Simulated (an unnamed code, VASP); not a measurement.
One calculation of Lu, two programs

```xyz
2
Lattice="3.4863 0.0000 0.0000 -1.7432 3.0193 0.0000 0.0000 0.0000 5.5292" Properties=species:S:1:pos:R:3 pbc="T T T"
Lu    0.0000    2.0128    1.3823
Lu    1.7432    1.0064    4.1469
```

Change from the starting cell: volume scaled by 0.98, PAW files.

Alike in both runs: task electric field gradients; functional PBEsol; k mesh 13 × 13 × 8; occupations fermi-dirac, width 0.03 eV; no spin polarisation.

|  | VASP | unnamed code |
| --- | --- | --- |
| version | VASP 6.6.1 | unnamed code |
| potentials or method | VASP PAW PBE potentials, release 64 (Lu) | PAW with the unnamed code's default frozen-core files, scalar-relativistic |
| plane-wave cutoff (eV) | 520 | 420 |
| valence electrons in the cell | 50 | 50 |

VASP gave:

- pressure (GPa): -2.5
- traceless stress, the component that is largest in VASP (GPa): -0.89
- size of Vzz on the site where it differs most (V/Å²): 58.8

Question: Estimate the unnamed code's values.

Answer: Pressure (GPa): -2.6; traceless stress, the component that is largest in VASP (GPa): -0.89; size of Vzz on the site where it differs most (V/Å²): 50.7.

VASP's potentials were made for PBE, not for PBEsol. With one functional, cell and mesh, what is left measures potentials, basis and numerics.

Spin-orbit coupling is off throughout.

Time and hardware:

- unnamed code: 16 s of wall time on 1 thread of an Arm Neoverse V1, started by `dft run input.yaml --threads 1 --pin off --max-ram 3072MiB --backend cpu --events-out ev --progress --plain --runs-dir out`.

Each time is that of a single run on a shared host, so it is rough. A run may also have computed things that aren't shown. The unnamed code was a development build. These times show the scale of the cost.
